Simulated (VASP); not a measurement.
# NiO (Fm-3m) in VASP: single point with PBE+U

Aim: the single point of NiO with PBE+U.

Program: VASP 6.6.1. These are calculated values, not measurements. Logs are shortened: lines on timing, memory, paths and dates and some standing lists are left out, and cuts for length are marked.

## 1. The cell of the first run

Symmetry: Fm-3m, No. 225, cubic system. Conventional cell: a = 4.183 Å, b = 4.183 Å, c = 4.183 Å, α = 90.00°, β = 90.00°, γ = 90.00°. Ni (site symmetry m-3m) has 6 O at 2.09 Å within 2.8 Å. O (site symmetry m-3m) has 6 Ni at 2.09 Å within 2.8 Å.

## 2. Single point, PBE+U, collinear spin, ferromagnetic start

The input, INCAR:

```
PREC = Accurate
ENCUT = 600
EDIFF = 1E-6
ISMEAR = 0
SIGMA = 0.05
LREAL = F
LASPH = T
NELM = 200
ALGO = Normal
ISIF = 2
LWAVE = F
LCHARG = F
ISPIN = 2
MAGMOM = 2 0
LORBIT = 11
LMAXMIX = 4
LDAU = T
LDAUTYPE = 2
LDAUL = 2 -1
LDAUU = 6.2 0
LDAUJ = 0 0
LDAUPRINT = 1
GGA = PE
NBANDS = 19
GGA_COMPAT = F
```

The input, KPOINTS:

```
Automatic mesh
0
Gamma
  6 6 6
```

The input, POSCAR:

```
NiO
1.0
    0.0000000000      2.0913095126      2.0913095126
    2.0913095126      0.0000000000      2.0913095126
    2.0913095126      2.0913095126      0.0000000000
Ni O
1 1
Direct
    0.0000000000      0.0000000000      0.0000000000
    0.5000000000      0.5000000000      0.5000000000
```

Potentials or basis: VASP PAW PBE potentials, release 64 (Ni, O).

Launch:

```
cat potpaw_PBE.64/Ni/POTCAR potpaw_PBE.64/O/POTCAR > POTCAR
mpirun -np 1 vasp_std > vasp.out
```

OUTCAR:

```text
PREC = Accurate
   ENCUT = 600
   EDIFF = 1E-6
   ISMEAR = 0
   LREAL = F
   LASPH = T
   NELM = 200
   ISIF = 2
   ISPIN = 2
   LORBIT = 11
   GGA = PE

 ion  position               nearest neighbor table
   1  0.000  0.000  0.000-   2 2.09   2 2.09   2 2.09   2 2.09   2 2.09   2 2.09
   2  0.500  0.500  0.500-   1 2.09   1 2.09   1 2.09   1 2.09   1 2.09   1 2.09

  LATTYP: Found a face centered cubic cell.
 ALAT       =     4.1826190252

  Lattice vectors:

 A1 = (   0.0000000000,   2.0913095126,   2.0913095126)
 A2 = (   2.0913095126,   0.0000000000,   2.0913095126)
 A3 = (   2.0913095126,   2.0913095126,   0.0000000000)

Analysis of symmetry for initial positions (statically):
=====================================================================
 Subroutine PRICEL returns:
 Original cell was already a primitive cell.

 Routine SETGRP: Setting up the symmetry group for a
 face centered cubic supercell.

 Subroutine GETGRP returns: Found 48 space group operations
 (whereof 48 operations were pure point group operations)
 out of a pool of 48 trial point group operations.

The static configuration has the point symmetry O_h .

Analysis of symmetry for dynamics (positions and initial velocities):
=====================================================================
 Subroutine PRICEL returns:
 Original cell was already a primitive cell.

 Routine SETGRP: Setting up the symmetry group for a
 face centered cubic supercell.

 Subroutine GETGRP returns: Found 48 space group operations
 (whereof 48 operations were pure point group operations)
 out of a pool of 48 trial point group operations.

The dynamic configuration has the point symmetry O_h .

Analysis of structural, dynamic, and magnetic symmetry:
=====================================================================
 Subroutine PRICEL returns:
 Original cell was already a primitive cell.

 Routine SETGRP: Setting up the symmetry group for a
 face centered cubic supercell.

 Subroutine GETGRP returns: Found 48 space group operations
 (whereof 48 operations were pure point group operations)
 out of a pool of 48 trial point group operations.

The overall configuration has the point symmetry O_h .

 Subroutine INISYM returns: Found 48 space group operations
 (whereof 48 operations are pure point group operations),
 and found     1 'primitive' translations

----------------------------------------------------------------------------------------

                                     Primitive cell

  volume of cell :      18.2930

  direct lattice vectors                    reciprocal lattice vectors
     0.000000000  2.091309513  2.091309513    -0.239084649  0.239084649  0.239084649
     2.091309513  0.000000000  2.091309513     0.239084649 -0.239084649  0.239084649
     2.091309513  2.091309513  0.000000000     0.239084649  0.239084649 -0.239084649

  length of vectors
     2.957558276  2.957558276  2.957558276     0.414106759  0.414106759  0.414106759

  position of ions in fractional coordinates (direct lattice)
     0.000000000  0.000000000  0.000000000
     0.500000000  0.500000000  0.500000000

  ion indices of the primitive-cell ions
   primitive index   ion index
                 1           1
                 2           2

----------------------------------------------------------------------------------------

 KPOINTS: Automatic mesh

Automatic generation of k-mesh.
 Grid dimensions read from file:
 generate k-points for:    6    6    6

 Generating k-lattice:

  Cartesian coordinates                     Fractional coordinates (reciprocal lattice)
    -0.039847441  0.039847441  0.039847441     0.166666667  0.000000000  0.000000000
     0.039847441 -0.039847441  0.039847441     0.000000000  0.166666667  0.000000000
     0.039847441  0.039847441 -0.039847441     0.000000000  0.000000000  0.166666667

  Length of vectors
     0.069017793  0.069017793  0.069017793

  Shift w.r.t. Gamma in fractional coordinates (k-lattice)
     0.000000000  0.000000000  0.000000000

 Subroutine IBZKPT returns following result:
 ===========================================

 Found     16 irreducible k-points:

 Following reciprocal coordinates:
            Coordinates               Weight
  0.000000  0.000000  0.000000      1.000000
  0.166667  0.000000  0.000000      8.000000
  0.333333  0.000000  0.000000      8.000000
  0.500000  0.000000  0.000000      4.000000
  0.166667  0.166667  0.000000      6.000000
  0.333333  0.166667  0.000000     24.000000
[... 8 lines left out ...]
 -0.333333  0.333333  0.166667     24.000000
 -0.333333  0.500000  0.166667     12.000000
   k-points           NKPTS =     16   k-points in BZ     NKDIM =     16   number of bands    NBANDS=     19
   number of dos      NEDOS =    301   number of ions     NIONS =      2
   total plane-waves  NPLWV =  13824
   dimension x,y,z NGX =    24 NGY =   24 NGZ =   24
   dimension x,y,z NGXF=    48 NGYF=   48 NGZF=   48
   ions per type =               1   1
   NGX,Y,Z   is equivalent  to a cutoff of  13.49, 13.49, 13.49 a.u.
   NGXF,Y,Z  is equivalent  to a cutoff of  26.98, 26.98, 26.98 a.u.
 SYSTEM =  unknown system
   PREC   = accura    normal or accurate (medium, high low for compatibility)
   ISTART =      0    job   : 0-new  1-cont  2-samecut
   ICHARG =      2    charge: 1-file 2-atom 10-const
   ISPIN  =      2    spin polarized calculation?
   LNONCOLLINEAR =      F non collinear calculations
   LSORBIT =      F    spin-orbit coupling
   LASPH  =      T    aspherical Exc in radial PAW
   ENCUT  =  600.0 eV  44.10 Ry    6.64 a.u.   5.91  5.91  5.91*2*pi/ulx,y,z
   NELM   =    200;   NELMIN=  2; NELMDL= -5     # of ELM steps
   EDIFF  = 0.1E-05   stopping-criterion for ELM
   LREAL  =      F    real-space projection
   EDIFFG = 0.1E-04   stopping-criterion for IOM
   NSW    =      0    number of steps for IOM
   IBRION =     -1    ionic relax: 0-MD 1-quasi-New 2-CG
   NFREE  =      0    steps in history (QN), initial steepest desc. (CG)
   ISIF   =      2    stress and relaxation
   ISYM   =      2    0-nonsym 1-usesym 2-fastsym
   POTIM  = 0.5000    time-step for ionic-motion
   TEBEG  =    0.0;   TEEND  =   0.0 temperature during run
   PSTRESS=    0.0 pullay stress
   NELECT =      16.0000    total number of electrons
   NUPDOWN=      -1.0000    fix difference up-down
   EMIN   =  10.00;   EMAX   =-10.00  energy-range for DOS
   EFERMI =   0.00;   METHOD = LEGACY
   ISMEAR =     0;   SIGMA  =   0.05  broadening in eV -4-tet -1-fermi 0-gaus
   EFERMI_NEDOS =   21; number of points for ismear=-14 and -15
   IALGO  =     38    algorithm
   IMIX   =      4    mixing-type and parameters
     AMIX     =   0.40;   BMIX     =  1.00
     AMIX_MAG =   1.60;   BMIX_MAG =  1.00
  volume/ion in A,a.u.               =       9.15        61.72
  Fermi-wavevector in a.u.,A,eV,Ry     =   1.565621  2.958594 33.350161  2.451168
  Thomas-Fermi vector in A             =   2.668070
   LORBIT       =     11    0 simple, 1 ext, 2 COOP (PROOUT), +10 PAW based schemes
 LDA+U is selected, type is set to LDAUTYPE =  2
   angular momentum for each species LDAUL =     2   -1
   U (eV)           for each species LDAUU =   6.2  0.0
   J (eV)           for each species LDAUJ =   0.0  0.0
   GGA     = PE    functional components
   LHFCALC =     F    Hartree Fock is set to
   AEXX    =    0.0000 exact exchange contribution
   IVDW    =     0    specifies the selected vdW correction
   LEPSILON=     F    determine dielectric tensor
   LRPA    =     F    only Hartree local field effects (RPA)
 spin polarized calculation
 Gauss-broadening in eV      SIGMA  =   0.05
  energy-cutoff  :      600.00
  volume of cell :       18.29
 maximum number of plane-waves:       624
   NGX = 11   NGY = 11   NGZ = 11

atom =   1  type =  1  l = 2

 onsite density matrix

spin component  1

  0.9836 -0.0000  0.0000 -0.0000 -0.0000
 -0.0000  0.9836 -0.0000 -0.0000 -0.0000
  0.0000 -0.0000  1.0374 -0.0000 -0.0000
 -0.0000 -0.0000 -0.0000  0.9836 -0.0000
 -0.0000 -0.0000 -0.0000 -0.0000  1.0374

spin component  2

  0.9823 -0.0000  0.0000 -0.0000 -0.0000
 -0.0000  0.9823 -0.0000 -0.0000  0.0000
  0.0000 -0.0000  0.1384 -0.0000 -0.0000
 -0.0000 -0.0000 -0.0000  0.9823 -0.0000
 -0.0000  0.0000 -0.0000 -0.0000  0.1384

 occupancies and eigenvectors

  o =  0.1384  v =  0.0000  0.0000  0.0000  0.0000  0.0000  0.0000 -0.0000  0.0061  0.0000  1.0000      0.0000  0.0000  0.0000  0.0000  0.0000  0.0000  0.0000  0.0000  0.0000  0.0000
  o =  0.1384  v =  0.0000  0.0000  0.0000  0.0000  0.0000  0.0000 -0.0000 -1.0000 -0.0000  0.0061      0.0000  0.0000  0.0000  0.0000  0.0000  0.0000  0.0000  0.0000  0.0000  0.0000
  o =  0.9823  v =  0.0000  0.0000  0.0000  0.0000  0.0000  0.0000 -0.7633 -0.0000 -0.6461  0.0000      0.0000  0.0000  0.0000  0.0000  0.0000  0.0000  0.0000  0.0000  0.0000  0.0000
  o =  0.9823  v =  0.0000  0.0000  0.0000  0.0000  0.0000  0.0000 -0.6461 -0.0000  0.7633 -0.0000      0.0000  0.0000  0.0000  0.0000  0.0000  0.0000  0.0000  0.0000  0.0000  0.0000
  o =  0.9823  v =  0.0000  0.0000  0.0000  0.0000  0.0000  1.0000  0.0000  0.0000  0.0000  0.0000      0.0000  0.0000  0.0000  0.0000  0.0000  0.0000  0.0000  0.0000  0.0000  0.0000
  o =  0.9836  v =  1.0000  0.0000  0.0000  0.0000  0.0000  0.0000  0.0000  0.0000  0.0000  0.0000      0.0000  0.0000  0.0000  0.0000  0.0000  0.0000  0.0000  0.0000  0.0000  0.0000
  o =  0.9836  v =  0.0000 -0.0095  0.0000  1.0000 -0.0000  0.0000  0.0000  0.0000  0.0000  0.0000      0.0000  0.0000  0.0000  0.0000  0.0000  0.0000  0.0000  0.0000  0.0000  0.0000
  o =  0.9836  v =  0.0000  1.0000  0.0000  0.0095  0.0000  0.0000  0.0000  0.0000  0.0000  0.0000      0.0000  0.0000  0.0000  0.0000  0.0000  0.0000  0.0000  0.0000  0.0000  0.0000
  o =  1.0374  v =  0.0000  0.0000 -1.0000  0.0000 -0.0032  0.0000  0.0000  0.0000  0.0000  0.0000      0.0000  0.0000  0.0000  0.0000  0.0000  0.0000  0.0000  0.0000  0.0000  0.0000
  o =  1.0374  v =  0.0000  0.0000  0.0032 -0.0000 -1.0000  0.0000  0.0000  0.0000  0.0000  0.0000      0.0000  0.0000  0.0000  0.0000  0.0000  0.0000  0.0000  0.0000  0.0000  0.0000

 number of electron      16.0000005 magnetization       2.0000008

 Free energy of the ion-electron system (eV)
  ---------------------------------------------------
  ext. energy  EPLUGINS =         0.00000000
  ---------------------------------------------------
  free energy    TOTEN  =       -10.16616173 eV

  energy without entropy =      -10.16616173  energy(sigma->0) =      -10.16616173

 E-fermi :   6.9613     XC(G=0): -12.6202

 val. band max:        6.7482875335   @ k =   0.5000   0.0000   0.0000
 cond. band min:       9.2783083986   @ k =   0.0000   0.0000   0.0000
 fundamental gap:      2.5300208651
 Fermi energy:         6.9612919780

 spin component 1

 k-point     1 :       0.0000    0.0000    0.0000
  band No.  band energies     occupation
      1     -12.0852      1.00000
      2       0.6230      1.00000
      3       0.6231      1.00000
      4       1.7395      1.00000
      5       1.7396      1.00000
      6       1.7396      1.00000
[... 11 lines left out ...]
     18      30.2296      0.00000
     19      30.2297      0.00000
[... 309 lines left out ...]
 k-point    16 :      -0.3333    0.5000    0.1667
  band No.  band energies     occupation
      1     -10.7712      1.00000
      2       0.0175      1.00000
      3       0.9407      1.00000
      4       0.9662      1.00000
      5       1.4910      1.00000
      6       2.5675      1.00000
[... 11 lines left out ...]
     18      40.2569      0.00000
     19      42.9262      0.00000
 Fermi energy:         6.9612919780

 spin component 2

 k-point     1 :       0.0000    0.0000    0.0000
  band No.  band energies     occupation
      1     -11.7798      1.00000
      2       2.7314      1.00000
      3       2.7319      1.00000
      4       2.7321      1.00000
      5       5.6893      1.00000
      6       5.6893      1.00000
[... 11 lines left out ...]
     18      36.0362      0.00000
     19      36.0365      0.00000
[... 309 lines left out ...]
 k-point    16 :      -0.3333    0.5000    0.1667
  band No.  band energies     occupation
      1     -10.0534      1.00000
      2       1.4438      1.00000
      3       1.6710      1.00000
      4       3.5087      1.00000
      5       3.6428      1.00000
      6       4.0460      1.00000
[... 11 lines left out ...]
     18      41.3372      0.00000
     19      43.4034      0.00000

------------------------ aborting loop because EDIFF is reached ----------------------------------------

  FORCE on cell =-STRESS in cart. coord.  units (eV):
  Direction    XX          YY          ZZ          XY          YZ          ZX
  --------------------------------------------------------------------------------------
  -------------------------------------------------------------------------------------
  Total        0.1858416      0.1858416      0.1858416      0.0000000     -0.0000000      0.0000000
  in kB       16.2767856     16.2767856     16.2767856      0.0000000     -0.0000000      0.0000000
  external PRESSURE =      16.2767856 kB  Pullay stress =       0.0000000 kB

 VOLUME and BASIS-vectors are now :
 -----------------------------------------------------------------------------
  energy-cutoff  :      600.00
  volume of cell :       18.29
      direct lattice vectors                 reciprocal lattice vectors
     0.000000000  2.091309513  2.091309513    -0.239084649  0.239084649  0.239084649
     2.091309513  0.000000000  2.091309513     0.239084649 -0.239084649  0.239084649
     2.091309513  2.091309513  0.000000000     0.239084649  0.239084649 -0.239084649

 POSITION                                       TOTAL-FORCE (eV/Angst)
 -----------------------------------------------------------------------------------
      0.00000      0.00000      0.00000        -0.000000      0.000000      0.000000
      2.09131      2.09131      2.09131         0.000000      0.000000      0.000000
 -----------------------------------------------------------------------------------
    total drift:                                0.000000     -0.000000     -0.000000

  FREE ENERGIE OF THE ION-ELECTRON SYSTEM (eV)
  ---------------------------------------------------
  free  energy   TOTEN  =       -10.1661617300 eV

  energy  without entropy=      -10.1661617299  energy(sigma->0) =      -10.16616173

 total charge

# of ion       s       p       d       tot
------------------------------------------
    1        0.343   0.423   8.221   8.987
    2        1.544   3.484   0.000   5.028
--------------------------------------------------
tot          1.887   3.907   8.221  14.015

 magnetization (x)

# of ion       s       p       d       tot
------------------------------------------
    1        0.012   0.013   1.799   1.824
    2        0.017   0.153   0.000   0.171
--------------------------------------------------
tot          0.029   0.166   1.799   1.995
```

Wall time 15 s (1 thread of Intel Xeon (Emerald Rapids), shared host); peak memory 0.15 GiB.

Results:

```yaml
Free_energy: -10.1662 eV
Pressure: 1.6 GPa
Band_gap_on_the_k_mesh: 2.53 eV (least direct gap 3.20 eV)
Net_moment: 2.00 μB per cell
Site_moments: Ni +1.82; O +0.17 μB
Valence_electrons_inside_the_program's_atomic_spheres: Ni 8.99; O 5.03
```

Levels at points of the mesh, in eV from the valence-band top:
Spin up:
```tsv
k point	band 7	band 8	band 9	band 10	band 11	band 12
(0.00, 0.00, 0.00)	-1.40	-1.40	-1.40	2.72	17.88	17.88
(0.50, 0.00, 0.00)	-3.10	0.00	0.00	6.75	11.12	14.99
(0.50, 0.50, 0.00)	-4.18	-2.77	-2.77	7.04	11.50	11.92
```
Spin down:
| k point | band 3 | band 4 | band 5 | band 6 | band 7 | band 8 | band 9 | band 10 | band 11 | band 12 |
| --- | --- | --- | --- | --- | --- | --- | --- | --- | --- | --- |
| (0.00, 0.00, 0.00) | -4.02 | -4.02 | -1.06 | -1.06 | -1.06 | 2.53 | 2.53 | 3.07 | 18.15 | 18.15 |
| (0.50, 0.00, 0.00) | -4.04 | -4.04 | -2.21 | -1.98 | -1.98 | 4.87 | 4.87 | 6.92 | 11.57 | 15.38 |
| (0.50, 0.50, 0.00) | -4.76 | -3.11 | -3.11 | -2.45 | -2.45 | 2.98 | 3.43 | 7.68 | 11.79 | 12.18 |

Eigenvalues of the final occupation matrices:
| site | spin | trace | eigenvalues |
| --- | --- | --- | --- |
| site 1 d | 1 | 5.03 | 0.98 0.98 0.98 1.04 1.04 |
| site 1 d | 2 | 3.22 | 0.14 0.14 0.98 0.98 0.98 |

Caveat: the k points lie up to 0.43 Å⁻¹ apart; a cell with one magnetic atom can't hold antiferromagnetic order, which such compounds often take.
